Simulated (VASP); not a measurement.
Crystal: NaWF3.

```
Na W F
1.0
     4.09985    0.00000    0.00000
    -2.04993    3.55057    0.00000
     0.00000    0.00000    5.37868
Na W F
1 1 3
Direct
  0.00000 0.00000 0.50000
  0.00000 0.00000 0.00000
  0.50000 0.00000 0.50000
  0.00000 0.50000 0.50000
  0.50000 0.50000 0.50000
```

The cell was generated, and may not be a known phase.

```yaml
Program: VASP 6.6.1
Task: relaxation of cell and atoms
Functional: PBE
Potentials_or_basis: VASP PAW PBE potentials, release 64 (Na_pv, W_sv, F)
Cutoff: 600 eV
k_mesh: 6 × 6 × 4
Occupations: gaussian, width 0.1 eV
Spin: collinear spin
Starting_moments: "[0.01, 4.1, 0.56, 0.56, 0.56] μB"
```

At the start: pressure 16.7 GPa; volume 15.66 Å³/atom.

**Question.** Where does the relaxation end?

**Answer.** Over 10 steps the energy falls by 307.4 meV/atom and the volume is 22.11 Å³/atom (+41.2 %); space group P6/mmm (No. 191, to 0.1 Å) before and after; moment 6.76 μB per cell.

The path:
```
step  energy change (eV)  largest force (eV/Å)  pressure (GPa)  volume (Å³)
   1              0.0000                0.0000           16.67        78.30
   2             -1.4223                0.0000            3.26        98.18
   3             -1.4864                0.0000            1.82       102.29
   4             -1.5020                0.0000           -0.59       110.84
   5             -1.5129                0.0000            0.29       107.39
   6             -1.5125                0.0000            0.48       106.75
   7             -1.5260                0.0000            0.40       107.65
   8             -1.5357                0.0000            0.33       109.15
   9             -1.5359                0.0000            0.32       109.39
  10             -1.5372                0.0000            0.02       110.53
```

Final structure:
```
Na W F
1.0
     4.63335    0.00000    0.00000
    -2.31668    4.01260    0.00000
     0.00000    0.00000    5.94508
Na W F
1 1 3
Direct
  0.00000 0.00000 0.50000
  0.00000 0.00000 0.00000
  0.50000 0.00000 0.50000
  0.00000 0.50000 0.50000
  0.50000 0.50000 0.50000
```

Caveat: the volume moved by over 15 % at a fixed basis, so the end points are rough.

Cost: the PBE cell relaxation behind this (5 atoms in its input) took 12 min of wall time on one MPI rank of AMD EPYC 9R45 (Zen 5). The command was `mpirun -np 1 vasp_std > vasp.out`. The host was shared with other jobs, which can slow a run.
